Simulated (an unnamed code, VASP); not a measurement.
PbO2 in VASP and in the unnamed code

INCAR

```
ALGO     = Normal         # electronic algorithm
EDIFF    = 1E-6           # SCF threshold, eV
ENCUT    = 600            # plane-wave cutoff, eV
GGA      = PE             # functional
GGA_COMPAT= F            
ISIF     = 2              # what is computed and relaxed
ISMEAR   = 0              # smearing method
LASPH    = T              # aspherical terms in the spheres
LCHARG   = F              # write CHGCAR
LREAL    = F              # projectors in reciprocal space
LWAVE    = F              # write WAVECAR
NBANDS   = 35             # bands
NELM     = 120            # most SCF steps
PREC     = Accurate       # precision mode
SIGMA    = 0.1            # smearing width, eV
```

KPOINTS

```
k-points
0
Gamma
  4 4 6
```

File POSCAR:

```
PbO2
1.0
    4.9949598300      0.0000000000      0.0000000000
    0.0000000000      4.9949598300      0.0000000000
    0.0000000000      0.0000000000      3.4090008700
Pb O
2 4
Direct
    0.0000000000      0.0000000000      0.0000000000
    0.5000000000      0.5000000000      0.5000000000
    0.3074289600      0.3074289600      0.0000000000
    0.1925710400      0.8074289600      0.5000000000
    0.8074289600      0.1925710400      0.5000000000
    0.6925710400      0.6925710400      0.0000000000
```

Input for the unnamed code:

```yaml
crystal:
  lattice:
    - [4.99495983, 0.0, 0.0]
    - [0.0, 4.99495983, 0.0]
    - [0.0, 0.0, 3.40900087]
  atoms:
    - { symbol: Pb, position: [0.0, 0.0, 0.0] }
    - { symbol: Pb, position: [0.5, 0.5, 0.5] }
    - { symbol: O, position: [0.30742896, 0.30742896, 0.0] }
    - { symbol: O, position: [0.19257104, 0.80742896, 0.5] }
    - { symbol: O, position: [0.80742896, 0.19257104, 0.5] }
    - { symbol: O, position: [0.69257104, 0.69257104, 0.0] }
basis:
  ecutwfc: 420
kpoints:
  mp_grid: { grid: [4, 4, 6] }
hamiltonian:
  xc: pbe
scf:
  occupations: { method: gaussian, width: 0.1 }
output:
  forces: true
  stress: true
  eigenvalues: true
```

Alike in both runs: task single point; functional PBE; k mesh 4 × 4 × 6; occupations gaussian, width 0.1 eV; no spin polarisation.

|  | VASP | unnamed code |
| --- | --- | --- |
| version | VASP 6.6.1 | unnamed code |
| potentials or method | VASP PAW PBE potentials, release 64 (Pb_d, O) | scalar-relativistic, plane waves, PAW |
| plane-wave cutoff (eV) | 600 | 420 |
| valence electrons in the cell | 52 | 52 |

|  | VASP | unnamed code | unnamed code less VASP |
| --- | --- | --- | --- |
| gap on the k mesh at the Fermi level (eV) | 0.17 | 0.17 | 0.000 |
| least direct gap on the mesh (eV) | 0.67 | 0.67 | -0.005 |
| pressure (GPa) | 5.8 | 5.7 | -0.14 |
| traceless stress, the component that is largest in VASP (GPa) | 0.91 | 0.81 | -0.107 |
| rms of the force components (eV/Å) | 0.024 | 0.020 | -0.0045 |

Atom by atom the forces differ by 0.004 eV/Å (rms over components).

Neither program's run includes spin-orbit coupling.

Cost of the runs:

- unnamed code: 4.5 s of wall time on 1 thread of an Arm Neoverse V1, started by `dft run input.yaml --threads 1 --pin off --max-ram 2560MiB --backend cpu --events-out ev --progress --plain --runs-dir out`.

Each time is that of a single run on a host shared with other jobs, which can slow it. A time includes anything else that the run computed. The unnamed code was a development build. These times show the scale of the cost.
